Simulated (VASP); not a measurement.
Set up this calculation in VASP 6.6.1, as the native input.

| Property | Result |
| --- | --- |
| Task | single point |
| Functional | PBE |
| Potentials or basis | VASP PAW PBE potentials, release 64 (O_h, C_h, S) |
| Cutoff | 1000 eV |
| k mesh | 1 × 1 × 1 |
| Occupations | fermi-dirac, width 0.02 eV |
| Spin | no spin polarisation |
| Dipole correction | no |
| Further INCAR settings | LREAL = Auto; ALGO = Normal; EDIFF = 1e-06; NBANDS = 82 |

The structure of CSO lies in POSCAR:

```
CSO
1.0
    9.5214660000      0.0000000000      0.0000000000
    0.0000000000      9.5214660000      0.0000000000
    0.0000000000      0.0000000000      9.5214660000
O C S
8 8 8
Direct
    0.6762193973      0.7050384888      0.1318704494
    0.7741454940      0.1199710213      0.3111705697
    0.8005804988      0.7225988099      0.5788184299
   -0.0515361815      0.5079049802      0.0178333883
    0.1098570325      0.7789136673      0.3134181228
    0.3659835576      0.3605957318      0.7820329348
    0.2980738470      0.5442124143      0.4230335959
    0.4638991517      0.0668489495      0.8940850075
    0.6313313517      0.5991304280      0.1751726047
    0.7609647506      0.1688920593      0.4193576913
    0.7925670270      0.7757838971      0.6914796524
   -0.1137534913      0.4046750784     -0.0135693390
    0.1117474977      0.8312165375      0.4267095004
    0.4100944119      0.4682262164      0.8080688415
    0.2092114807      0.4850408540      0.4768383356
    0.4205444834     -0.0014913670      0.9899946080
    0.5494532039      0.4646763429      0.2277485421
    0.7230819288      0.2317290216      0.5655536658
    0.7842279750      0.8348084213      0.8482202215
   -0.1731246008      0.2635098419     -0.0630890243
    0.1132073569      0.8801375755      0.5815596044
    0.4717340796      0.6200515761      0.8207139531
    0.0604948860      0.4209120738      0.5230707120
    0.3680420641     -0.0831594630      1.1156475274
```

The input as run:

INCAR

```
ALGO     = Normal         # electronic algorithm
EDIFF    = 1E-6           # SCF threshold, eV
ENCUT    = 1000           # plane-wave cutoff, eV
GGA      = PE             # functional
GGA_COMPAT= False        
ISIF     = 2              # what is computed and relaxed
ISMEAR   = -1             # smearing method
LASPH    = True           # aspherical terms in the spheres
LCHARG   = False          # write CHGCAR
LREAL    = Auto         
LWAVE    = False          # write WAVECAR
NBANDS   = 82             # bands
NELM     = 120            # most SCF steps
PREC     = Accurate       # precision mode
SIGMA    = 0.02           # smearing width, eV
```

KPOINTS

```
k-points
0
Gamma
  1 1 1
```

Potentials or basis: VASP PAW PBE potentials, release 64 (O_h, C_h, S).

The run is started by

```bash
$ cat potpaw_PBE.64/O_h/POTCAR potpaw_PBE.64/C_h/POTCAR potpaw_PBE.64/S/POTCAR > POTCAR
$ mpirun -np 1 vasp_gam > vasp.out
```

It gave:

```
Pressure      : 0.5 GPa
Largest force : 4.776 eV/Å
```

Caveat: the k points lie up to 0.66 Å⁻¹ apart; the atoms stand as in a frame of molecular dynamics.

Run time: 12 min on 1 thread of AMD EPYC 7R43 64-Core Processor (Zen 3), on a shared host, peak memory 1.6 GiB.
